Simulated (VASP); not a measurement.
Input of a VASP 6.6.1 run:

File INCAR:

```
SYSTEM = EuIn3
  PREC = Accurate
  ENCUT = 600
  EDIFF = 1E-6
  ISMEAR = 0
  SIGMA = 0.1
  LREAL = .False.
  LASPH = .True.
  NELM = 200
  ALGO = Normal
  ISIF = 2
  LWAVE = .False.
  LCHARG = .False.
  ISPIN = 2
  MAGMOM = 7 0 0 0
  LORBIT = 11
  LMAXMIX = 6
  GGA = CA
  NBANDS = 40
  GGA_COMPAT = .False.
```

The input KPOINTS:

```
Automatic mesh
0
Gamma
  4 4 4
  0 0 0
```

POSCAR

```
EuIn3
1.0
    4.7185490000      0.0000000000      0.0000000000
    0.0000000000      4.7185490000      0.0000000000
    0.0000000000      0.0000000000      4.7185490000
Eu In
1 3
Direct
    0.0000000000      0.0000000000      0.0000000000
    0.0000000000      0.5000000000      0.5000000000
    0.5000000000      0.5000000000      0.0000000000
    0.5000000000      0.0000000000      0.5000000000
```

Potentials or basis: VASP PAW PBE potentials, release 64 (Eu, In_d).

Command:

```bash
$ cat potpaw_PBE.64/Eu/POTCAR potpaw_PBE.64/In_d/POTCAR > POTCAR
$ mpirun -np 1 vasp_std > vasp.out
```

Problem. Estimate the net moment.

Solution. 6.69 μB per cell.

Problem. What does it give for the pressure?

Solution. -4.3 GPa.

Problem. What does it give for the site moments?

Solution. Eu +6.48; In -0.02 μB.

Caveat: the cell stands under tension; the PAW data sets were made with another functional, which shifts forces and pressure a little. The state reached can hang on the start; a lower one may exist.

Timing: the LDA single point behind this (4 atoms in its input) took 3.5 min of wall time on one MPI rank of Intel Xeon 8481C. The host was shared with other jobs, which can slow a run.
